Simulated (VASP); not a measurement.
Write the native input for VASP 6.6.1 that does the following.

```yaml
Task: single point
Functional: PBE
Potentials_or_basis: VASP PAW PBE potentials, release 64 (Sb)
Cutoff: 500 eV
k_mesh: 7 × 7 × 10
Occupations: fermi-dirac, width 0.08 eV
Spin: no spin polarisation
Dipole_correction: no
Further_INCAR_settings: ALGO = Normal; EDIFF = 1e-06; NBANDS = 14
```

The structure of Sb lies in POSCAR:

```
Sb
1.0
    5.0585289194      0.0000000000      0.0000000000
   -2.5292644597      4.3808145500      0.0000000000
    0.0000000000      0.0000000000      2.9820348788
Sb
3
Direct
    0.0000000000      0.0000000000      0.0000000000
    0.3333333333      0.6666666667      0.5000000000
    0.6666666667      0.3333333333      0.5000000000
```

This isn't the form of Sb at room conditions, which is rhombohedral.

These files were run (other wordings do the same):

INCAR

```
SYSTEM = Sb
ALGO     = Normal         ! electronic algorithm
EDIFF    = 1E-6           ! SCF threshold, eV
ENCUT    = 500            ! plane-wave cutoff, eV
GGA      = PE             ! functional
GGA_COMPAT= .False.      
ISIF     = 2              ! what is computed and relaxed
ISMEAR   = -1             ! smearing method
LASPH    = .True.         ! aspherical terms in the spheres
LCHARG   = .False.        ! write CHGCAR
LREAL    = .False.        ! projectors in reciprocal space
LWAVE    = .False.        ! write WAVECAR
NBANDS   = 14             ! bands
NELM     = 120            ! most SCF steps
PREC     = Accurate       ! precision mode
SIGMA    = 0.08           ! smearing width, eV
```

KPOINTS

```
k-points
0
Gamma
  7 7 10
  0 0 0
```

Potentials or basis: VASP PAW PBE potentials, release 64 (Sb).

Launch:

```sh
$ cat potpaw_PBE.64/Sb/POTCAR > POTCAR
$ mpirun -np 1 vasp_std > vasp.out
```

It gave:

| Item | Value |
| --- | --- |
| Pressure | 22.0 GPa |
| Band gap on the k mesh | zero (an odd number of electrons rules out a gap without spin polarisation) |

Caveat: the cell stands under pressure; spin-orbit coupling is left out, which moves the levels of the heavy elements; an odd number of electrons without spin polarisation forces a metal; a magnetic or distorted state may lie lower.

It took 24 s on 1 thread of Intel Xeon 8481C (shared host), peak memory 0.2 GiB.
